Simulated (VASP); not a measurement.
Al:

```
CELL_PARAMETERS angstrom
2.81245 0.00000 0.00000
-1.40623 2.43566 0.00000
0.00000 0.00000 4.86685
ATOMIC_POSITIONS crystal
Al 0.65960 0.32388 0.75681
Al 0.30412 0.65553 0.24247
```

```yaml
Program: VASP 6.6.1
Task: relaxation of the atoms
Functional: LDA
Potentials_or_basis: VASP PAW LDA potentials, release 64 (Al)
Cutoff: 450 eV
k_mesh: 7 × 7 × 4
Occupations: fermi-dirac, width 0.1 eV
Spin: no spin polarisation
```

At the start: pressure -2.7 GPa; volume 16.67 Å³/atom.

Question: Where does the relaxation end?

Answer: Over 9 steps the energy falls by 3.1 meV/atom at a fixed cell; space group C2/m (No. 12, to 0.1 Å) before, P6_3/mmc (No. 194, to 0.1 Å).

Step by step:
```
step  energy change (eV)  largest force (eV/Å)  pressure (GPa)
   1              0.0000                0.1511           -2.66
   2             -0.0020                0.1193           -2.74
   3             -0.0053                0.0410           -2.87
   4             -0.0056                0.0277           -2.88
   5             -0.0056                0.0280           -2.88
   6             -0.0058                0.0242           -2.89
   7             -0.0060                0.0126           -2.89
   8             -0.0061                0.0105           -2.89
   9             -0.0061                0.0013           -2.89
```

Final structure:
```
Al
1.0
     2.81245    0.00000    0.00000
    -1.40623    2.43566    0.00000
     0.00000    0.00000    4.86685
Al
2
Cartesian
  1.3697 0.7860 3.6483
  -0.0365 1.5995 1.2151
```

Caveat: the k points lie up to 0.37 Å⁻¹ apart, too coarse for converged energies and pressures of a metal.

Cost: the LDA relaxation behind this (2 atoms in its input) took 53 s on one MPI rank of Intel Xeon (Emerald Rapids). Command: `mpirun -np 1 vasp_std > vasp.out`. The host was shared, so the time is rough.
